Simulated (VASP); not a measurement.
The system is B2As3.

```
B As
1.0
     3.32566    0.00000    0.00000
    -1.66283    2.88011    0.00000
     0.00000    0.00000    7.90571
B As
2 3
Direct
  0.33333 0.66667 0.20315
  0.66667 0.33333 0.79685
  0.00000 0.00000 0.00000
  0.33333 0.66667 0.68709
  0.66667 0.33333 0.31291
```

| Item | Value |
| --- | --- |
| Program | VASP 6.6.1 |
| Task | relaxation of cell and atoms |
| Functional | PBE |
| Potentials or basis | VASP PAW PBE potentials, release 64 (B, As) |
| Cutoff | 600 eV |
| k mesh | 12 × 12 × 6 |
| Occupations | gaussian, width 0.1 eV |
| Spin | no spin polarisation |

At the start: pressure 0.3 GPa; volume 15.14 Å³/atom.

**Question.** Where does the relaxation end?

**Answer.** Over 13 steps the energy falls by 2.7 meV/atom and the volume is 15.21 Å³/atom (+0.4 %); space group P-3m1 (No. 164, to 0.1 Å) before and after.

The path:
```csv
step,energy change (eV),largest force (eV/Å),pressure (GPa),volume (Å³)
1,0.0000,0.2339,0.28,75.72
2,-0.0117,0.0848,-0.38,76.01
3,-0.0120,0.0419,-0.29,75.97
4,-0.0124,0.0521,0.16,75.69
5,-0.0124,0.0512,0.12,75.71
6,-0.0128,0.0390,0.11,75.71
7,-0.0133,0.0193,0.08,75.71
8,-0.0133,0.0206,0.07,75.72
9,-0.0135,0.0288,-0.01,75.84
10,-0.0135,0.0448,-0.16,76.09
11,-0.0136,0.0395,-0.11,76.01
12,-0.0136,0.0286,-0.06,76.02
13,-0.0137,0.0032,0.05,76.06
```

Final structure:
```cif
data_structure
_symmetry_space_group_name_H-M 'P 1'
_symmetry_Int_Tables_number 1
_cell_length_a 3.3083
_cell_length_b 3.3083
_cell_length_c 8.0246
_cell_angle_alpha 90.000
_cell_angle_beta 90.000
_cell_angle_gamma 120.000
_cell_volume 76.06
loop_
_atom_site_label
_atom_site_type_symbol
_atom_site_fract_x
_atom_site_fract_y
_atom_site_fract_z
_atom_site_occupancy
B1 B 0.33333 0.66667 0.19977 1
B2 B 0.66667 0.33333 0.80023 1
As1 As 0.00000 0.00000 0.00000 1
As2 As 0.33333 0.66667 0.68814 1
As3 As 0.66667 0.33333 0.31186 1
```

Caveat: this functional lacks dispersion, which binds layers or chains, so the pressure and a relaxed spacing across them are unreliable; an odd number of electrons without spin polarisation forces a metal; a magnetic or distorted state may lie lower.

Run time: the PBE cell relaxation behind this (5 atoms in its input) took 7.9 min on one MPI rank of Intel Xeon Platinum 8488C (Sapphire Rapids). Launch command: `mpirun -np 1 vasp_std > vasp.out`. The host was shared, so the time is rough.
